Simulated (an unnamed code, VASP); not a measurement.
## Two plane-wave programs on Na2IF

```
F I Na
1.0
     2.01829    1.16526    6.47629
    -2.01829    1.16526    6.47629
     0.00000   -2.33052    6.47629
F I Na
1 1 2
Cartesian
  2.0183 1.1653 6.4763
  0.0000 0.0000 9.7144
  0.0000 0.0000 5.3002
  0.0000 0.0000 14.1287
```

Alike in both runs: task single point; functional r2SCAN; k mesh 6 × 6 × 6; no spin polarisation.

```csv
,VASP,unnamed code
version,VASP 6.6.1,unnamed code
potentials or method,"VASP PAW PBE potentials, release 64 (F, I, Na_pv)","plane waves, PAW"
plane-wave cutoff (eV),520,500
occupations,"gaussian, width 0.01 eV",fixed
valence electrons in the cell,28,42
```

|  | VASP | unnamed code | unnamed code less VASP |
| --- | --- | --- | --- |
| gap on the k mesh at the Fermi level (eV) | 2.51 | 2.50 | -0.012 |
| pressure (GPa) | -1.0 | -0.7 | +0.22 |
| traceless stress, the component that is largest in VASP (GPa) | 0.07 | 0.05 | -0.021 |
| rms of the force components (eV/Å) | 0.016 | 0.017 | +0.0011 |

VASP's potentials were made for PBE, not for r2SCAN. Atom by atom the forces differ by 0.001 eV/Å (rms over components). VASP's potentials hold 28 valence electrons a cell and the unnamed code's 42, so a difference there can come from the potentials and not from the codes.

Spin-orbit coupling is off throughout.

How long it took:

- unnamed code: 6.1 s of wall time on 2 threads of an Arm Neoverse V2, started by `dft run input.yaml --threads 2 --pin off --max-ram 2764MiB --backend cpu --events-out ev --progress --plain --runs-dir out`.

Each time is that of a single run on a shared host, so it is rough. A run may also have computed things that aren't shown. The unnamed code was a development build.
